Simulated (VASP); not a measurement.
A run of VASP 6.6.1 is set up as follows.

File INCAR:

```
SYSTEM = HgTe
  PREC = Accurate
  ENCUT = 520
  EDIFF = 1E-6
  ISMEAR = 0
  SIGMA = 0.15
  LREAL = .FALSE.
  LASPH = .TRUE.
  NELM = 60
  ALGO = Normal
  ISIF = 2
  LWAVE = .FALSE.
  LCHARG = .FALSE.
  GGA = PS
  NBANDS = 16
```

KPOINTS

```
regular mesh
0
G
  14 14 14
  0 0 0
```

The input POSCAR:

```
HgTe
1.0
   -0.3402943193      3.0626488740      3.0626488740
    3.0626488740     -0.3402943193      3.0626488740
    3.0626488740      3.0626488740     -0.3402943193
Hg Te
1 1
Direct
    0.0000000000      0.0000000000      0.0000000000
    0.7500000000      0.7500000000      0.7500000000
```

Potentials or basis: VASP PAW PBE potentials, release 64 (Hg, Te).

Launch:

```console
$ cat potpaw_PBE.64/Hg/POTCAR potpaw_PBE.64/Te/POTCAR > POTCAR
$ mpirun -np 1 vasp_std > vasp.out
```

Problem. Predict the pressure.

Solution. 4.3 GPa.

Problem. Predict the largest force.

Solution. 2.163 eV/Å.

Stress tensor (GPa, compression positive):
```
4.26 6.15 6.15
6.15 4.26 6.15
6.15 6.15 4.26
```

Caveat: the PAW data sets were made with another functional, which shifts forces and pressure a little.

Cost: the PBEsol single point behind this (2 atoms in its input) needed 4.4 min on one MPI rank of Intel Xeon Platinum 8488C (Sapphire Rapids). The host was shared with other jobs.
